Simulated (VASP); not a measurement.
Wanted: the native input for a VASP 6.6.1 run.

- Task: relaxation of cell and atoms
- Functional: PBEsol
- Potentials or basis: VASP PAW PBE potentials, release 64 (Na_pv, F)
- Cutoff: 600 eV
- k mesh: 8 × 8 × 8
- Occupations: gaussian, width 0.1 eV
- Spin: no spin polarisation
- Target pressure: 88 GPa
- Dipole correction: no
- Further INCAR settings: ALGO = Normal; EDIFF = 1e-07; IBRION = 2; EDIFFG = -0.05; NSW = 80; ISIF = 3

The structure of NaF lies in POSCAR:

```
NaF
1.0
    2.8428935100      0.0000000000      0.0000000000
    0.0000000000      2.8428935100      0.0000000000
    0.0000000000      0.0000000000      2.8428935100
Na F
1 1
Direct
    0.0000000000      0.0000000000      0.0000000000
    0.5000000000      0.5000000000      0.5000000000
```

These files were run (other wordings do the same):

INCAR

```
PREC = Accurate
ENCUT = 600
EDIFF = 1E-7
ISMEAR = 0
SIGMA = 0.1
LREAL = False
LASPH = True
NELM = 120
ALGO = Normal
ISIF = 3
LWAVE = False
LCHARG = False
GGA = PS
IBRION = 2
NSW = 80
EDIFFG = -0.05
PSTRESS = 880.0
GGA_COMPAT = False
NELMIN = 4
```

KPOINTS

```
regular mesh
0
Gamma
  8 8 8
```

Potentials or basis: VASP PAW PBE potentials, release 64 (Na_pv, F).

Run with:

```bash
$ cat potpaw_PBE.64/Na_pv/POTCAR potpaw_PBE.64/F/POTCAR > POTCAR
$ mpirun -np 1 vasp_std > vasp.out
```

It gave:

```
Relaxed volume                                             : 6.77 Å³/atom
Relaxed cell                                               : a = 2.384 Å, b = 2.384 Å, c = 2.384 Å, α = 90.00°, β = 90.00°, γ = 90.00°
Space group after relaxing (to 0.1 Å)                      : Pm-3m (No. 221)
Energy change on relaxing (the run minimises the enthalpy) : +744.9 meV/atom
Ionic steps                                                : 5
Pressure after relaxing                                    : 88.4 GPa
Band gap on the k mesh                                     : 10.45 eV (least direct gap 11.00 eV)
```

Caveat: the cell is relaxed towards a set pressure, so the run minimises the enthalpy, not the energy; the volume moved by over 15 % at a fixed basis, so the end points are rough; the PAW data sets were made with another functional, which shifts forces and pressure a little.

Run time: 28 s on 1 thread of AMD EPYC 7R13 Processor (Zen 3), on a shared host, peak memory 0.11 GiB.
